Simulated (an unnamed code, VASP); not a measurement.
SnBr3 in VASP and in the unnamed code

```xyz
4
Lattice="3.4621 0.0000 0.0000 0.0000 3.4621 0.0000 0.0000 0.0000 10.9801" Properties=species:S:1:pos:R:3 pbc="T T T"
Sn    0.0000    0.0000    5.4900
Br    0.0000    0.0000    8.2623
Br    0.0000    0.0000    2.7178
Br    0.0000    0.0000    0.0000
```

Alike in both runs: functional PBE; k mesh 5 × 5 × 2; occupations gaussian, width 0.2 eV; no spin polarisation.

The unnamed code relaxed the structure, and its values are those at the end. VASP's run is a single point on that final structure, the one shown.

```csv
,VASP,unnamed code
version,VASP 6.6.1,unnamed code
potentials or method,"VASP PAW PBE potentials, release 64 (Sn_d, Br)","scalar-relativistic, plane waves, PAW"
plane-wave cutoff (eV),500,420
valence electrons in the cell,35,35
```

The unnamed code gave:

| Quantity | Value |
| --- | --- |
| gap on the k mesh at the Fermi level (eV) | none |
| pressure (GPa) | 0.0 |
| rms of the force components (eV/Å) | 0.011 |

Question: Which values does VASP return?

Answer: gap on the k mesh at the Fermi level (eV): none; pressure (GPa): 0.0; rms of the force components (eV/Å): 0.010.

A gap of «none» marks a metal or a gap that the smearing closes. With one functional, cell and mesh, what is left measures potentials, basis and numerics.

The k mesh is coarse, so the values compare programs but aren't converged.

How long it took:

|  | VASP | unnamed code |
| --- | --- | --- |
| wall time | not given | 41 s |
| run on | 1 core | 1 thread |
| processor | Intel Xeon 8481C | Intel Xeon at 2.5 GHz (Skylake/Cascade Lake) |
| launch command | `mpirun -np 1 vasp_std > vasp.out` | `dft run input.yaml --threads 1 --pin off --max-ram 2560MiB --backend cpu --events-out ev --progress --plain --runs-dir out` |

Each time is that of a single run on a shared host, so it is rough. The unnamed code's time covers its whole relaxation, of 8 steps. The unnamed code was a development build.
